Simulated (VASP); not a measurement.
Wanted: the native input for a VASP 6.6.1 run.

```yaml
Task: relaxation of the atoms
Functional: r2SCAN
Potentials_or_basis: VASP PAW PBE potentials, release 64 (Ga_d, H)
Cutoff: 520 eV
k_mesh: 5 × 5 × 5
Occupations: gaussian, width 0.0227 eV
Spin: no spin polarisation
Dipole_correction: no
Further_INCAR_settings: ALGO = Normal; EDIFF = 1e-06; IBRION = 2; EDIFFG = -0.03; NSW = 60
```

Crystal: Ga5H9.

```
CELL_PARAMETERS angstrom
0.00000 0.00000 6.35081
4.22600 -4.22600 3.17541
4.22600 4.22600 -3.17541
ATOMIC_POSITIONS crystal
Ga 0.20200 0.00000 0.00000
Ga 0.00000 0.17500 0.17500
Ga 0.17500 0.82500 0.17500
Ga 0.00000 0.82500 0.82500
Ga 0.82500 0.17500 0.82500
H 0.09200 0.32800 0.32800
H 0.42000 0.67200 0.32800
H 0.09200 0.67200 0.67200
H 0.76400 0.32800 0.67200
H 0.42700 0.00000 0.00000
H 0.97100 0.00000 0.27200
H 0.97100 0.72800 0.00000
H 0.69900 0.00000 0.72800
H 0.69900 0.27200 0.00000
```

These files were run (other wordings do the same):

POSCAR

```
Ga5H9
1.0
    0.0000000000      0.0000000000      6.3508120000
    4.2260050000     -4.2260050000      3.1754060000
    4.2260050000      4.2260050000     -3.1754060000
Ga H
5 9
Direct
    0.2020000000      0.0000000000      0.0000000000
    0.0000000000      0.1750000000      0.1750000000
    0.1750000000      0.8250000000      0.1750000000
    0.0000000000      0.8250000000      0.8250000000
    0.8250000000      0.1750000000      0.8250000000
    0.0920000000      0.3280000000      0.3280000000
    0.4200000000      0.6720000000      0.3280000000
    0.0920000000      0.6720000000      0.6720000000
    0.7640000000      0.3280000000      0.6720000000
    0.4270000000      0.0000000000      0.0000000000
    0.9710000000      0.0000000000      0.2720000000
    0.9710000000      0.7280000000      0.0000000000
    0.6990000000      0.0000000000      0.7280000000
    0.6990000000      0.2720000000      0.0000000000
```

INCAR.step1

```
SYSTEM = Ga5H9
ALGO = Normal ; EDIFF = 1E-4
ENCUT = 520 ; GGA = PE
ISMEAR = 0 ; KPAR = 4
LASPH = .True. ; LCHARG = .False.
LREAL = .False. ; LWAVE = .True.
NELM = 60 ; PREC = Accurate
SIGMA = 0.0227
```

INCAR.step2

```
SYSTEM = Ga5H9
ALGO = Normal ; EDIFF = 1E-6
EDIFFG = -0.03 ; ENCUT = 520
IBRION = 2 ; ISIF = 2
ISMEAR = 0 ; ISTART = 1
KPAR = 4 ; LASPH = .True.
LCHARG = .False. ; LMIXTAU = .True.
LREAL = .False. ; LWAVE = .False.
METAGGA = R2SCAN ; NELM = 60
NSW = 60 ; PREC = Accurate
SIGMA = 0.0227
```

KPOINTS

```
k-points
0
Gamma
  5 5 5
  0 0 0
```

Potentials or basis: VASP PAW PBE potentials, release 64 (Ga_d, H).

Launch:

```console
$ cat potpaw_PBE.64/Ga_d/POTCAR potpaw_PBE.64/H/POTCAR > POTCAR
$ cp INCAR.step1 INCAR
$ mpirun -np 4 vasp_std > vasp.out
$ cp INCAR.step2 INCAR
$ mpirun -np 4 vasp_std > vasp.out
```

It gave:

```
Pressure after relaxing      : 0.5 GPa
Largest force after relaxing : 0.022 eV/Å
Band gap on the k mesh       : 2.76 eV (least direct gap 3.01 eV)
```

Caveat: the PAW data sets were made with another functional, which shifts forces and pressure a little.

Wall time 56 min on 4 MPI ranks on Intel(R) Xeon(R) 6975P-C (Granite Rapids) (shared host), peak memory 0.49 GiB a rank.
